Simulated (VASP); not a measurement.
Input of a VASP 6.6.1 run:

INCAR

```
SYSTEM = Sn8Se
  PREC = Accurate
  ENCUT = 520
  EDIFF = 1E-6
  ISMEAR = 0
  SIGMA = 0.1
  LREAL = .False.
  LASPH = .True.
  NELM = 60
  ALGO = Normal
  ISIF = 2
  LWAVE = .False.
  LCHARG = .False.
  LDIPOL = .True.
  IDIPOL = 3
  DIPOL = 0.5 0.5 0.486
  GGA = PS
  NBANDS = 69
```

The input KPOINTS:

```
Automatic mesh
0
Gamma
  6 5 1
  0 0 0
```

POSCAR

```
Sn8Se
1.0
    4.6255804189      0.0000000000      0.0000000000
    0.0000000000      6.5415585623      0.0000000000
    0.0000000000      0.0000000000     25.9383706284
Sn Se
8 1
Direct
    0.5000000000      0.0000000000      0.3276998437
    0.0000000000      0.2500000000      0.3276998437
    0.0000000000      0.5000000000      0.4168646660
    0.5000000000      0.7500000000      0.4168646660
    0.5010041367     -0.0042255744      0.5075656297
   -0.0010041367      0.2542255744      0.5075656297
   -0.0343500363      0.4433691655      0.6079008462
    0.5343500363      0.8066308345      0.6079008462
   -0.2500000000      0.1250000000      0.6565814051
```

Potentials or basis: VASP PAW PBE potentials, release 64 (Sn_d, Se).

Command:

```sh
$ cat potpaw_PBE.64/Sn_d/POTCAR potpaw_PBE.64/Se/POTCAR > POTCAR
$ mpirun -np 1 vasp_std > vasp.out
```

Estimate the largest force.

0.197 eV/Å.

What does it give for the band gap on the k mesh?

Zero (bands 59 and 60 overlap by 0.38 eV).

Forces in eV/Å, atoms in the order of the input:
```
Sn  -0.038  0.184 -0.060
Sn   0.038 -0.184 -0.060
Sn   0.012 -0.124  0.077
Sn  -0.012  0.124  0.077
Sn   0.015 -0.011 -0.013
Sn  -0.015  0.011 -0.013
Sn   0.016  0.005 -0.022
Sn  -0.016 -0.005 -0.022
Se   0.000  0.000  0.037
```

Caveat: the PAW data sets were made with another functional, which shifts forces and pressure a little; spin-orbit coupling is left out, which moves the levels of the heavy elements.

Timing: the PBEsol single point behind this (9 atoms in its input) needed 62 min (wall time) on one MPI rank of Intel Xeon 8259CL. The host was shared, so the time is rough.
